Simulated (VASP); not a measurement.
# RaTe (Fm-3m) in VASP: further runs, part 3 of 3

VASP 6.6.1. Earlier steps stand in the parts before.

### 6 Single point, PBE (46.08 Å³/atom)

This run uses another cell than the first one, of 46.08 Å³/atom.

Input file INCAR:

```
PREC = Accurate
ENCUT = 500
EDIFF = 1E-6
ISMEAR = 0
SIGMA = 0.05
LREAL = False
LASPH = True
NELM = 120
ALGO = Normal
ISIF = 2
LWAVE = False
LCHARG = False
GGA = PE
NBANDS = 15
GGA_COMPAT = False
```

Input file KPOINTS:

```
regular mesh
0
Gamma
  6 6 6
```

Input file POSCAR:

```
RaTe
1.0
    0.0000000000      3.5851825972      3.5851825972
    3.5851825972      0.0000000000      3.5851825972
    3.5851825972      3.5851825972      0.0000000000
Ra Te
1 1
Direct
    0.5000000000      0.5000000000      0.5000000000
    0.0000000000      0.0000000000      0.0000000000
```

Potentials or basis: VASP PAW PBE potentials, release 64 (Ra_sv, Te).

Run with:

```console
$ cat potpaw_PBE.64/Ra_sv/POTCAR potpaw_PBE.64/Te/POTCAR > POTCAR
$ mpirun -np 1 vasp_std > vasp.out
```

OUTCAR:

```text
PREC = Accurate
   ENCUT = 500
   EDIFF = 1E-6
   ISMEAR = 0
   LREAL = False
   LASPH = True
   NELM = 120
   ISIF = 2
   GGA = PE

 ion  position               nearest neighbor table
   1  0.500  0.500  0.500-   2 3.59   2 3.59   2 3.59   2 3.59   2 3.59   2 3.59
   2  0.000  0.000  0.000-   1 3.59   1 3.59   1 3.59   1 3.59   1 3.59   1 3.59

  LATTYP: Found a face centered cubic cell.
 ALAT       =     7.1703651944

  Lattice vectors:

 A1 = (   0.0000000000,   3.5851825972,   3.5851825972)
 A2 = (   3.5851825972,   0.0000000000,   3.5851825972)
 A3 = (   3.5851825972,   3.5851825972,   0.0000000000)

Analysis of symmetry for initial positions (statically):
=====================================================================
 Subroutine PRICEL returns:
 Original cell was already a primitive cell.

 Routine SETGRP: Setting up the symmetry group for a
 face centered cubic supercell.

 Subroutine GETGRP returns: Found 48 space group operations
 (whereof 48 operations were pure point group operations)
 out of a pool of 48 trial point group operations.

The static configuration has the point symmetry O_h .

Analysis of symmetry for dynamics (positions and initial velocities):
=====================================================================
 Subroutine PRICEL returns:
 Original cell was already a primitive cell.

 Routine SETGRP: Setting up the symmetry group for a
 face centered cubic supercell.

 Subroutine GETGRP returns: Found 48 space group operations
 (whereof 48 operations were pure point group operations)
 out of a pool of 48 trial point group operations.

The dynamic configuration has the point symmetry O_h .

 Subroutine INISYM returns: Found 48 space group operations
 (whereof 48 operations are pure point group operations),
 and found     1 'primitive' translations

----------------------------------------------------------------------------------------

                                     Primitive cell

  volume of cell :      92.1645

  direct lattice vectors                    reciprocal lattice vectors
     0.000000000  3.585182597  3.585182597    -0.139462911  0.139462911  0.139462911
     3.585182597  0.000000000  3.585182597     0.139462911 -0.139462911  0.139462911
[... 111 lines left out ...]
 maximum number of plane-waves:      2362
 NGX is ok and might be reduce to    40
   NGX = 19   NGY = 19   NGZ = 19

 number of electron      16.0000000 magnetization

 Free energy of the ion-electron system (eV)
  ---------------------------------------------------
  ext. energy  EPLUGINS =         0.00000000
  ---------------------------------------------------
  free energy    TOTEN  =        -7.84341219 eV

  energy without entropy =       -7.84341219  energy(sigma->0) =       -7.84341219

 E-fermi :   3.0263     XC(G=0):  -8.2566

 val. band max:        2.7582728600   @ k =   0.0000   0.0000   0.0000
 cond. band min:       4.5815371385   @ k =   0.5000   0.5000   0.0000
 fundamental gap:      1.8232642785
 Fermi energy:         3.0263238821

 k-point     1 :       0.0000    0.0000    0.0000
  band No.  band energies     occupation
      1     -26.0116      2.00000
      2      -7.7180      2.00000
      3      -7.7180      2.00000
      4      -7.7180      2.00000
      5      -6.6035      2.00000
      6       2.7583      2.00000
      7       2.7583      2.00000
      8       2.7583      2.00000
      9       5.2236      0.00000
     10       6.0767      0.00000
     11       6.0767      0.00000
     12       6.0767      0.00000
     13       6.8561      0.00000
     14       6.8561      0.00000
[... 257 lines left out ...]
      2      -7.9761      2.00000
      3      -7.9638      2.00000
      4      -7.8774      2.00000
      5      -6.1410      2.00000
      6       1.7891      2.00000
      7       2.0858      2.00000
      8       2.2889      2.00000
      9       5.5234      0.00000
     10       7.4668      0.00000
     11       7.5363      0.00000
     12       8.5502      0.00000
     13       9.4663      0.00000
     14       9.5312      0.00000
     15      10.4717      0.00000

------------------------ aborting loop because EDIFF is reached ----------------------------------------

  FORCE on cell =-STRESS in cart. coord.  units (eV):
  Direction    XX          YY          ZZ          XY          YZ          ZX
  --------------------------------------------------------------------------------------
  -------------------------------------------------------------------------------------
  Total        0.6726788      0.6726788      0.6726788      0.0000000      0.0000000      0.0000000
  in kB       11.6937679     11.6937679     11.6937679      0.0000000      0.0000000      0.0000000
  external PRESSURE =      11.6937679 kB  Pullay stress =       0.0000000 kB

 VOLUME and BASIS-vectors are now :
 -----------------------------------------------------------------------------
  energy-cutoff  :      500.00
  volume of cell :       92.16
      direct lattice vectors                 reciprocal lattice vectors
     0.000000000  3.585182597  3.585182597    -0.139462911  0.139462911  0.139462911
     3.585182597  0.000000000  3.585182597     0.139462911 -0.139462911  0.139462911
     3.585182597  3.585182597  0.000000000     0.139462911  0.139462911 -0.139462911

 POSITION                                       TOTAL-FORCE (eV/Angst)
 -----------------------------------------------------------------------------------
      3.58518      3.58518      3.58518         0.000000      0.000000      0.000000
      0.00000      0.00000      0.00000        -0.000000      0.000000     -0.000000
 -----------------------------------------------------------------------------------
    total drift:                                0.000000     -0.000000      0.000000

  FREE ENERGIE OF THE ION-ELECTRON SYSTEM (eV)
  ---------------------------------------------------
  free  energy   TOTEN  =        -7.8434121897 eV

  energy  without entropy=       -7.8434121897  energy(sigma->0) =       -7.84341219
```

OSZICAR:

```text
N       E                     dE             d eps       ncg     rms          rms(c)
DAV:   1     0.938485047072E+02    0.93849E+02   -0.56660E+03   480   0.832E+02
DAV:   2     0.435527256409E+00   -0.93413E+02   -0.86382E+02   602   0.186E+02
DAV:   3    -0.772910664532E+01   -0.81646E+01   -0.81233E+01   697   0.556E+01
DAV:   4    -0.803380963926E+01   -0.30470E+00   -0.30454E+00   756   0.114E+01
DAV:   5    -0.803866372562E+01   -0.48541E-02   -0.48538E-02   741   0.124E+00    0.104E+01
DAV:   6    -0.784144977300E+01    0.19721E+00   -0.25240E-01   592   0.247E+00    0.642E+00
DAV:   7    -0.784120141551E+01    0.24836E-03   -0.27671E-01   627   0.237E+00    0.194E+00
DAV:   8    -0.784323165760E+01   -0.20302E-02   -0.41942E-02   564   0.117E+00    0.277E-01
DAV:   9    -0.784338631768E+01   -0.15466E-03   -0.20165E-03   648   0.283E-01    0.150E-01
DAV:  10    -0.784334314255E+01    0.43175E-04   -0.16061E-04   660   0.865E-02    0.182E-01
DAV:  11    -0.784340948736E+01   -0.66345E-04   -0.17124E-04   613   0.726E-02    0.129E-01
DAV:  12    -0.784341590576E+01   -0.64184E-05   -0.27596E-05   635   0.254E-02    0.914E-02
DAV:  13    -0.784341225704E+01    0.36487E-05   -0.15836E-05   641   0.199E-02    0.484E-02
DAV:  14    -0.784341218973E+01    0.67306E-07   -0.20765E-06   591   0.764E-03
   1 F= -.78434122E+01 E0= -.78434122E+01  d E =-.129182E-15
```

Run time: 35 s. Hardware: 1 thread of Intel Xeon Platinum 8259CL at 2.50GHz (Skylake/Cascade Lake), shared host; peak memory 0.25 GiB.

Results:

```yaml
Free_energy: -7.8434 eV
Pressure: 1.2 GPa
Band_gap_on_the_k_mesh: 1.82 eV (least direct gap 2.03 eV)
```

Caveat: spin-orbit coupling is left out, which moves the levels of the heavy elements.

### 7 Summary

| cell | k mesh | gap on the mesh (eV) | pressure (GPa) |
| --- | --- | --- | --- |
| a = 5.484 Å, angles 60.0°, 2 atoms | 4 × 4 × 4 | 1.70 | -3.4 |
| a = 5.528 Å, angles 60.0°, 2 atoms | 4 × 4 × 4 | 1.64 | -3.6 |
| a = 5.044 Å, angles 60.0°, 2 atoms | 6 × 6 × 6 | 1.79 | 1.7 |
| a = 5.105 Å, angles 60.0°, 2 atoms | 6 × 6 × 6 | 1.86 | 0.5 |
| a = 5.070 Å, angles 60.0°, 2 atoms | 6 × 6 × 6 | 1.82 | 1.2 |

Alike in all rows: task single point; level PBE; potentials or basis VASP PAW PBE potentials, release 64 (Ra_sv, Te); no spin polarisation; cutoff (eV) 500; smearing gaussian 0.05 eV.

Caveats: spin-orbit coupling is left out, which moves the levels of the heavy elements; the cell stands under tension (at least some runs).

Total energies depend on the potentials used, so only differences within one code and one set of settings carry meaning.
